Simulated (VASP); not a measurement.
# GaN in VASP: single point with PBEsol+D4

Aim: the single point of GaN with PBEsol+D4.

All numbers are computed with VASP 6.6.1; they aren't measurements. Logs are shortened: lines on timing, memory, paths and dates and some standing lists are left out, and cuts for length are marked.

**1. The cell of the first run**

The cell holds a slab with vacuum, 2 atoms: a = 3.214 Å, b = 3.214 Å, c = 21.560 Å, α = 90.00°, β = 90.00°, γ = 120.00°.

**2. Single point, PBEsol+D4**

INCAR reads:

```
SYSTEM = GaN
PREC = Accurate ; ENCUT = 520
EDIFF = 1E-6 ; ISMEAR = 0
SIGMA = 0.04 ; LREAL = .FALSE.
LASPH = .TRUE. ; NELM = 120
ALGO = Normal ; ISIF = 2
LWAVE = .FALSE. ; LCHARG = .FALSE.
LDIPOL = .TRUE. ; IDIPOL = 3
DIPOL = 0.5 0.5 0.661 ; GGA = PS
IVDW = 13 ; NBANDS = 16
GGA_COMPAT = .FALSE. ; NELMDL = -8
```

KPOINTS reads:

```
Automatic mesh
0
G
  12 12 1
  0 0 0
```

POSCAR reads:

```
GaN
1.0
    3.2137710418      0.0000000000      0.0000000000
   -1.6068855209      2.7832073642      0.0000000000
    0.0000000000      0.0000000000     21.5600000000
Ga N
1 1
Direct
    0.3333333333      0.6666666667      0.6604321702
    0.6666666667      0.3333333333      0.6612472708
```

Potentials or basis: VASP PAW PBE potentials, release 64 (Ga_d, N).

Launch:

```
> cat potpaw_PBE.64/Ga_d/POTCAR potpaw_PBE.64/N/POTCAR > POTCAR
> mpirun -np 1 vasp_std > vasp.out
```

OUTCAR:

```text
SYSTEM = GaN
   PREC = Accurate
   ENCUT = 520
   EDIFF = 1E-6
   ISMEAR = 0
   LREAL = .FALSE.
   LASPH = .TRUE.
   NELM = 120
   ISIF = 2
   GGA = PS
   IVDW = 13
   NELMDL = -8

 ion  position               nearest neighbor table
   1  0.333  0.667  0.660-   2 1.86   2 1.86   2 1.86
   2  0.667  0.333  0.661-   1 1.86   1 1.86   1 1.86

  LATTYP: Found a hexagonal cell.
 ALAT       =     3.2137710418
 C/A-ratio  =     6.7086297436

  Lattice vectors:

 A1 = (   3.2137710418,   0.0000000000,   0.0000000000)
 A2 = (  -1.6068855209,   2.7832073642,   0.0000000000)
 A3 = (   0.0000000000,   0.0000000000,  21.5600000000)

Analysis of symmetry for initial positions (statically):
=====================================================================
 Subroutine PRICEL returns:
 Original cell was already a primitive cell.

 Routine SETGRP: Setting up the symmetry group for a
 hexagonal supercell.

 Subroutine GETGRP returns: Found  6 space group operations
 (whereof  6 operations were pure point group operations)
 out of a pool of 24 trial point group operations.

The static configuration has the point symmetry C_3v.

Analysis of symmetry for dynamics (positions and initial velocities):
=====================================================================
 Subroutine PRICEL returns:
 Original cell was already a primitive cell.

 Routine SETGRP: Setting up the symmetry group for a
 hexagonal supercell.

 Subroutine GETGRP returns: Found  6 space group operations
 (whereof  6 operations were pure point group operations)
 out of a pool of 24 trial point group operations.

The dynamic configuration has the point symmetry C_3v.

 Subroutine INISYM returns: Found  6 space group operations
 (whereof  6 operations are pure point group operations),
 and found     1 'primitive' translations

----------------------------------------------------------------------------------------

                                     Primitive cell

  volume of cell :     192.8454

  direct lattice vectors                    reciprocal lattice vectors
     3.213771042  0.000000000  0.000000000     0.311160934  0.179648849  0.000000000
    -1.606885521  2.783207364  0.000000000     0.000000000  0.359297698  0.000000000
     0.000000000  0.000000000 21.560000000     0.000000000  0.000000000  0.046382189

  length of vectors
     3.213771042  3.213771042 21.560000000     0.359297698  0.359297698  0.046382189

  position of ions in fractional coordinates (direct lattice)
     0.333333333  0.666666667  0.660432170
     0.666666667  0.333333333  0.661247271

  ion indices of the primitive-cell ions
   primitive index   ion index
                 1           1
                 2           2

----------------------------------------------------------------------------------------

 KPOINTS: Automatic mesh

Automatic generation of k-mesh.
 Grid dimensions read from file:
 generate k-points for:   12   12    1

 Generating k-lattice:

  Cartesian coordinates                     Fractional coordinates (reciprocal lattice)
     0.025930078  0.014970737  0.000000000     0.083333333 -0.000000000  0.000000000
     0.000000000  0.029941475  0.000000000     0.000000000  0.083333333  0.000000000
     0.000000000  0.000000000  0.046382189     0.000000000  0.000000000  1.000000000

  Length of vectors
     0.029941475  0.029941475  0.046382189

  Shift w.r.t. Gamma in fractional coordinates (k-lattice)
     0.000000000  0.000000000  0.000000000

 Subroutine IBZKPT returns following result:
 ===========================================

 Found     19 irreducible k-points:

 Following reciprocal coordinates:
            Coordinates               Weight
  0.000000  0.000000  0.000000      1.000000
  0.083333 -0.000000  0.000000      6.000000
  0.166667  0.000000  0.000000      6.000000
  0.250000  0.000000  0.000000      6.000000
  0.333333 -0.000000  0.000000      6.000000
  0.416667  0.000000  0.000000      6.000000
[... 11 lines left out ...]
  0.333333  0.250000  0.000000     12.000000
  0.333333  0.333333  0.000000      2.000000
   k-points           NKPTS =     19   k-points in BZ     NKDIM =     19   number of bands    NBANDS=     16
   number of dos      NEDOS =    301   number of ions     NIONS =      2
   total plane-waves  NPLWV =  92160
   dimension x,y,z NGX =    24 NGY =   24 NGZ =  160
   dimension x,y,z NGXF=    48 NGYF=   48 NGZF=  320
   ions per type =               1   1
   NGX,Y,Z   is equivalent  to a cutoff of  12.42, 12.42, 12.34 a.u.
   NGXF,Y,Z  is equivalent  to a cutoff of  24.83, 24.83, 24.67 a.u.
 SYSTEM =  GaN
   PREC   = accura    normal or accurate (medium, high low for compatibility)
   ISTART =      0    job   : 0-new  1-cont  2-samecut
   ICHARG =      2    charge: 1-file 2-atom 10-const
   ISPIN  =      1    spin polarized calculation?
   LNONCOLLINEAR =      F non collinear calculations
   LSORBIT =      F    spin-orbit coupling
   LASPH  =      T    aspherical Exc in radial PAW
   ENCUT  =  520.0 eV  38.22 Ry    6.18 a.u.   5.98  5.98 40.09*2*pi/ulx,y,z
   NELM   =    120;   NELMIN=  2; NELMDL= -8     # of ELM steps
   EDIFF  = 0.1E-05   stopping-criterion for ELM
   LREAL  =      F    real-space projection
   EDIFFG = 0.1E-04   stopping-criterion for IOM
   NSW    =      0    number of steps for IOM
   IBRION =     -1    ionic relax: 0-MD 1-quasi-New 2-CG
   NFREE  =      0    steps in history (QN), initial steepest desc. (CG)
   ISIF   =      2    stress and relaxation
   ISYM   =      2    0-nonsym 1-usesym 2-fastsym
   POTIM  = 0.5000    time-step for ionic-motion
   TEBEG  =    0.0;   TEEND  =   0.0 temperature during run
   PSTRESS=    0.0 pullay stress
   NELECT =      18.0000    total number of electrons
   NUPDOWN=      -1.0000    fix difference up-down
   EMIN   =  10.00;   EMAX   =-10.00  energy-range for DOS
   EFERMI =   0.00;   METHOD = LEGACY
   ISMEAR =     0;   SIGMA  =   0.04  broadening in eV -4-tet -1-fermi 0-gaus
   EFERMI_NEDOS =   21; number of points for ismear=-14 and -15
   IALGO  =     38    algorithm
   IMIX   =      4    mixing-type and parameters
     AMIX     =   0.40;   BMIX     =  1.00
     AMIX_MAG =   1.60;   BMIX_MAG =  1.00
  volume/ion in A,a.u.               =      96.42       650.69
  Fermi-wavevector in a.u.,A,eV,Ry     =   0.742613  1.403335  7.503261  0.551474
  Thomas-Fermi vector in A             =   1.837533
   LORBIT       =      0    0 simple, 1 ext, 2 COOP (PROOUT), +10 PAW based schemes
   GGA     = PS    functional components
   LHFCALC =     F    Hartree Fock is set to
   AEXX    =    0.0000 exact exchange contribution
   IVDW    =    13    specifies the selected vdW correction
   LEPSILON=     F    determine dielectric tensor
   LRPA    =     F    only Hartree local field effects (RPA)
 non-spin polarized calculation
 Gauss-broadening in eV      SIGMA  =   0.04
  energy-cutoff  :      520.00
  volume of cell :      192.85
 maximum number of plane-waves:      5280
 NGX is ok and might be reduce to    24
   NGX = 11   NGY = 11   NGZ = 81

 dipolmoment           0.000000      0.000000     -0.000000 electrons x Angstroem

 number of electron      17.9999986 magnetization

 dipolmoment           0.000000      0.000000      0.005052 electrons x Angstroem

 Free energy of the ion-electron system (eV)
  ---------------------------------------------------
  ext. energy  EPLUGINS =         0.00000000
  ---------------------------------------------------
  free energy    TOTEN  =       -12.24215438 eV

  energy without entropy =      -12.24215438  energy(sigma->0) =      -12.24215438

 E-fermi :  -4.0149     XC(G=0):  -2.0490

 val. band max:       -4.1840125751   @ k =   0.3333   0.3333   0.0000
 cond. band min:      -2.0230614369   @ k =   0.0000   0.0000   0.0000
 fundamental gap:      2.1609511382
 Fermi energy:        -4.0149274569

 k-point     1 :       0.0000    0.0000    0.0000
  band No.  band energies     occupation
      1     -19.4262      2.00000
      2     -17.5329      2.00000
      3     -17.5329      2.00000
      4     -17.2829      2.00000
      5     -17.2829      2.00000
      6     -16.6041      2.00000
[... 8 lines left out ...]
     15       2.9153      0.00000
     16       3.2390      0.00000

 k-point     2 :       0.0833   -0.0000    0.0000
  band No.  band energies     occupation
      1     -19.3729      2.00000
      2     -17.5365      2.00000
      3     -17.5134      2.00000
      4     -17.2915      2.00000
      5     -17.2842      2.00000
      6     -16.5670      2.00000
[... 8 lines left out ...]
     15       3.0669      0.00000
     16       3.3052      0.00000

 k-point     3 :       0.1667    0.0000    0.0000
  band No.  band energies     occupation
      1     -19.2314      2.00000
      2     -17.5395      2.00000
      3     -17.4592      2.00000
      4     -17.3145      2.00000
      5     -17.2875      2.00000
      6     -16.4502      2.00000
[... 8 lines left out ...]
     15       3.4829      0.00000
     16       3.5088      0.00000

 k-point     4 :       0.2500    0.0000    0.0000
  band No.  band energies     occupation
      1     -19.0535      2.00000
      2     -17.5272      2.00000
      3     -17.3833      2.00000
      4     -17.3451      2.00000
      5     -17.2921      2.00000
      6     -16.2375      2.00000
[... 8 lines left out ...]
     15       3.8681      0.00000
     16       4.0035      0.00000
[... 229 lines left out ...]
 k-point    17 :       0.2500    0.2500    0.0000
  band No.  band energies     occupation
      1     -18.7577      2.00000
      2     -17.5108      2.00000
      3     -17.3854      2.00000
      4     -17.3205      2.00000
      5     -17.2436      2.00000
      6     -15.4103      2.00000
[... 8 lines left out ...]
     15       5.4115      0.00000
     16       5.5543      0.00000

 k-point    18 :       0.3333    0.2500    0.0000
  band No.  band energies     occupation
      1     -18.7127      2.00000
      2     -17.5017      2.00000
      3     -17.3891      2.00000
      4     -17.3289      2.00000
      5     -17.2316      2.00000
      6     -15.1580      2.00000
[... 8 lines left out ...]
     15       6.3293      0.00000
     16       6.4177      0.00000

 k-point    19 :       0.3333    0.3333    0.0000
  band No.  band energies     occupation
      1     -18.6932      2.00000
      2     -17.5044      2.00000
      3     -17.3865      2.00000
      4     -17.3359      2.00000
      5     -17.2312      2.00000
      6     -15.0542      2.00000
[... 8 lines left out ...]
     15       7.1063      0.00000
     16       7.4324      0.00000

------------------------ aborting loop because EDIFF is reached ----------------------------------------

 vacuum level on the upper side and lower side of the slab       (xc-potential included)        -0.029        -0.130

  DFT-D4 for vdW energy calculation

  Edisp (eV):   -0.14764

  FORCE on cell =-STRESS in cart. coord.  units (eV):
  Direction    XX          YY          ZZ          XY          YZ          ZX
  --------------------------------------------------------------------------------------
  -------------------------------------------------------------------------------------
  Total      -1.35946    -1.35946    -0.01865     0.00000     0.00000    -0.00000
  in kB     -11.29451   -11.29451    -0.15492     0.00000     0.00000    -0.00000
  external pressure =       -7.58 kB  Pullay stress =        0.00 kB

 VOLUME and BASIS-vectors are now :
 -----------------------------------------------------------------------------
  energy-cutoff  :      520.00
  volume of cell :      192.85
      direct lattice vectors                 reciprocal lattice vectors
     3.213771042  0.000000000  0.000000000     0.311160934  0.179648849  0.000000000
    -1.606885521  2.783207364  0.000000000     0.000000000  0.359297698  0.000000000
     0.000000000  0.000000000 21.560000000     0.000000000  0.000000000  0.046382189

 POSITION                                       TOTAL-FORCE (eV/Angst)
 -----------------------------------------------------------------------------------
     -0.00000      1.85547     14.23892        -0.000000     -0.000000      0.070052
      1.60689      0.92774     14.25649         0.000000      0.000000     -0.070052
 -----------------------------------------------------------------------------------
    total drift:                                0.000007     -0.000003     -0.001134

  FREE ENERGIE OF THE ION-ELECTRON SYSTEM (eV)
  ---------------------------------------------------
  free  energy   TOTEN  =       -12.3897917478 eV

  energy  without entropy=      -12.3897917478  energy(sigma->0) =      -12.38979175

 vacuum level on the upper side and lower side of the slab         1.162         1.059
```

It took 92 s on 1 thread of Intel Xeon Platinum 8375C at 2.90GHz (Ice Lake), shared host; peak memory 0.3 GiB.

Results:

- Free energy: -12.3898 eV
- Largest force: 0.070 eV/Å
- Band gap on the k mesh: 2.16 eV (least direct gap 2.49 eV)
- Dispersion energy per atom: -0.074 eV

Forces in eV/Å, atoms in the order of the input:
```
Ga   0.000  0.000  0.070
N    0.000  0.000 -0.070
```

Levels at points of the mesh, in eV from the valence-band top:
| k point | band 7 | band 8 | band 9 | band 10 | band 11 | band 12 |
| --- | --- | --- | --- | --- | --- | --- |
| (0.00, 0.00, 0.00) | -2.59 | -0.33 | -0.33 | 2.16 | 4.92 | 5.23 |
| (0.50, 0.00, 0.00) | -6.14 | -2.12 | -0.34 | 4.71 | 5.16 | 8.28 |

Caveat: the PAW data sets were made with another functional, which shifts forces and pressure a little.
